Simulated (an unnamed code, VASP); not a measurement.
**Two plane-wave programs on C6F**

File INCAR:

```
  ALGO = Normal
  DIPOL = 0.5 0.5 0.313
  EDIFF = 1E-7
  ENCUT = 520
  GGA = PE
  IDIPOL = 3
  ISIF = 2
  ISMEAR = 0
  LASPH = T
  LCHARG = F
  LDIPOL = T
  LREAL = F
  LWAVE = F
  NBANDS = 44
  NELM = 60
  PREC = Accurate
  SIGMA = 0.1
```

File KPOINTS:

```
k-points
0
Gamma
  6 3 1
```

POSCAR

```
C6F
1.0
    4.9326910638      0.0000000000      0.0000000000
   -1.2331727660      8.7858796651      0.0000000000
    0.0000000000      0.0000000000     22.7907133841
C F
12 2
Direct
    0.0197005045      0.0788020181      0.1755100831
    0.5197005045      0.0788020181      0.1755100831
    0.2746256306      0.0985025226      0.2058124647
    0.7746256306      0.0985025226      0.2058124647
    0.2844758829      0.1379035317      0.2664172279
    0.7844758829      0.1379035317      0.2664172279
    0.0392967069      0.1571967486      0.2959398808
    0.5392967069      0.1571967486      0.2959398808
    0.0496769807      0.1987213712      0.3592739175
    0.5496769807      0.1987213712      0.3592739175
    0.3040736564      0.2163109051      0.3857147091
    0.8040736564      0.2163109051      0.3857147091
    0.3040736564      0.1161080277      0.4997962632
    0.3040736564      0.3165137826      0.4997962632
```

Input for the unnamed code:

```yaml
crystal:
  lattice:
    - [4.9326910638, 0.0, 0.0]
    - [-1.233172766, 8.7858796651, 0.0]
    - [0.0, 0.0, 22.7907133841]
  atoms:
    - { symbol: C, position: [0.0197005045, 0.0788020181, 0.1755100831] }
    - { symbol: C, position: [0.5197005045, 0.0788020181, 0.1755100831] }
    - { symbol: C, position: [0.2746256306, 0.0985025226, 0.2058124647] }
    - { symbol: C, position: [0.7746256306, 0.0985025226, 0.2058124647] }
    - { symbol: C, position: [0.2844758829, 0.1379035317, 0.2664172279] }
    - { symbol: C, position: [0.7844758829, 0.1379035317, 0.2664172279] }
    - { symbol: C, position: [0.0392967069, 0.1571967486, 0.2959398808] }
    - { symbol: C, position: [0.5392967069, 0.1571967486, 0.2959398808] }
    - { symbol: C, position: [0.0496769807, 0.1987213712, 0.3592739175] }
    - { symbol: C, position: [0.5496769807, 0.1987213712, 0.3592739175] }
    - { symbol: C, position: [0.3040736564, 0.2163109051, 0.3857147091] }
    - { symbol: C, position: [0.8040736564, 0.2163109051, 0.3857147091] }
    - { symbol: F, position: [0.3040736564, 0.1161080277, 0.4997962632] }
    - { symbol: F, position: [0.3040736564, 0.3165137826, 0.4997962632] }
basis:
  ecutwfc: 420
kpoints:
  mp_grid: { grid: [6, 3, 1] }
hamiltonian:
  xc: pbe
  pseudopotentials: { kind: paw, paw: { folder: soft_1 } }
scf:
  occupations: { method: gaussian, width: 0.1 }
output:
  forces: true
  eigenvalues: true
efield:
  axis: 3
  dipole_correction: true
  ramp_width: 0.04
```

Alike in both runs: task single point; functional PBE; k mesh 6 × 3 × 1; occupations gaussian, width 0.1 eV; no spin polarisation.

```csv
,VASP,unnamed code
version,VASP 6.6.1,unnamed code
potentials or method,"VASP PAW PBE potentials, release 64 (C, F)","scalar-relativistic, plane waves, PAW"
plane-wave cutoff (eV),520,420
valence electrons in the cell,62,62
```

```csv
,VASP,unnamed code,unnamed code less VASP
gap on the k mesh at the Fermi level (eV),0.07,0.07,0.000
least direct gap on the mesh (eV),0.07,0.07,-0.001
rms of the force components (eV/Å),0.916,0.927,+0.0110
```

Atom by atom the forces differ by 0.019 eV/Å (rms over components).

Time and hardware:

- unnamed code: 69 s of wall time on 1 thread of an Arm Neoverse V2, started by `dft run input.yaml --threads 1 --pin off --max-ram 3072MiB --backend cpu --events-out ev --progress --plain --runs-dir out`.

Each run was timed once on a host shared with other jobs, which can slow it. A run may also have computed things that aren't shown. The unnamed code was a development build. These times show the scale of the cost.
